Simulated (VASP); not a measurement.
Input of a VASP 6.6.1 run:

Contents of INCAR:

```
ALGO = Normal
EDIFF = 1E-6
ENCUT = 600
GGA = PE
GGA_COMPAT = F
ISIF = 2
ISMEAR = -1
LASPH = T
LCHARG = F
LREAL = F
LWAVE = F
NBANDS = 16
NELM = 120
PREC = Accurate
SIGMA = 0.05
```

The input KPOINTS:

```
k-points
0
Gamma
  10 10 10
```

File POSCAR:

```
Si2Ni
1.0
    0.0000000000      2.3211432314      2.3211432314
    2.3211432314      0.0000000000      2.3211432314
    2.3211432314      2.3211432314      0.0000000000
Ni Si
1 2
Direct
    0.0000000000      0.0000000000      0.0000000000
    0.2500000000      0.2500000000      0.2500000000
    0.7500000000      0.7500000000      0.7500000000
```

Potentials or basis: VASP PAW PBE potentials, release 64 (Ni, Si).

The run is started by

```sh
$ cat potpaw_PBE.64/Ni/POTCAR potpaw_PBE.64/Si/POTCAR > POTCAR
$ mpirun -np 1 vasp_std > vasp.out
```

Question: Predict the pressure.

Answer: 204.7 GPa.

Question: What does it give for the band gap on the k mesh?

Answer: Zero (bands 9 and 10 overlap by 1.03 eV).

Caveat: the cell stands under pressure. Spin polarisation is off, so any magnetic state and its effect on volume and gap are missing.

Time and hardware: the PBE single point behind this (3 atoms in its input) took 23 s of wall time on one MPI rank of Intel Xeon 8481C. The host was shared with other jobs, which can slow a run.
